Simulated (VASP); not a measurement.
Write the native input for VASP 6.6.1 that does the following.

- Task: single point
- Functional: r2SCAN
- Potentials or basis: VASP PAW PBE potentials, release 64 (Al, As, Lu)
- Cutoff: 520 eV
- k mesh: 4 × 4 × 4
- Occupations: fermi-dirac, width 0.02 eV
- Spin: no spin polarisation
- Dipole correction: no
- Further INCAR settings: ALGO = Normal; EDIFF = 1e-06; NBANDS = 59

The system is Lu3AlAs4.

```
Al As Lu
1.0
     5.56406    0.00000    0.00000
     0.00000    5.56406    0.00000
     0.00000    0.00000    5.56406
Al As Lu
1 4 3
Direct
  0.00000 0.00000 0.00000
  0.50000 0.50000 0.50000
  0.00000 0.00000 0.50000
  0.00000 0.50000 0.00000
  0.50000 0.00000 0.00000
  0.50000 0.50000 0.00000
  0.50000 0.00000 0.50000
  0.00000 0.50000 0.50000
```

One way to write it, as run:

POSCAR

```
Lu3AlAs4
1.0
    5.5640582543      0.0000000000      0.0000000000
    0.0000000000      5.5640582543      0.0000000000
    0.0000000000      0.0000000000      5.5640582543
Al As Lu
1 4 3
Direct
    0.0000000000      0.0000000000      0.0000000000
    0.5000000000      0.5000000000      0.5000000000
    0.0000000000      0.0000000000      0.5000000000
    0.0000000000      0.5000000000      0.0000000000
    0.5000000000      0.0000000000      0.0000000000
    0.5000000000      0.5000000000      0.0000000000
    0.5000000000      0.0000000000      0.5000000000
    0.0000000000      0.5000000000      0.5000000000
```

INCAR.step1

```
PREC = Accurate
ENCUT = 520
ISMEAR = -1
SIGMA = 0.02
LREAL = False
LASPH = True
NELM = 60
NBANDS = 59
GGA = PE
ALGO = Normal
EDIFF = 1E-4
LWAVE = True
LCHARG = False
```

INCAR.step2

```
PREC = Accurate
ENCUT = 520
EDIFF = 1E-6
ISMEAR = -1
SIGMA = 0.02
LREAL = False
LASPH = True
NELM = 60
ALGO = Normal
ISIF = 2
LWAVE = False
LCHARG = False
METAGGA = R2SCAN
LMIXTAU = True
NBANDS = 59
ISTART = 1
```

KPOINTS

```
Automatic mesh
0
Gamma
  4 4 4
```

Potentials or basis: VASP PAW PBE potentials, release 64 (Al, As, Lu).

Command:

```console
$ cat potpaw_PBE.64/Al/POTCAR potpaw_PBE.64/As/POTCAR potpaw_PBE.64/Lu/POTCAR > POTCAR
$ cp INCAR.step1 INCAR
$ mpirun -np 1 vasp_std > vasp.out
$ cp INCAR.step2 INCAR
$ mpirun -np 1 vasp_std > vasp.out
```

Results of the run:

```
Pressure               : 2.9 GPa
Band gap on the k mesh : zero (filled and empty bands touch)
```

Caveat: semilocal functionals underestimate gaps, and a narrow one can read as zero; the PAW data sets were made with another functional, which shifts forces and pressure a little; spin-orbit coupling is left out, which moves the levels of the heavy elements.

Wall time 17 min on 1 thread of AMD EPYC 7R43 64-Core Processor (Zen 3) (shared host), peak memory 0.29 GiB.
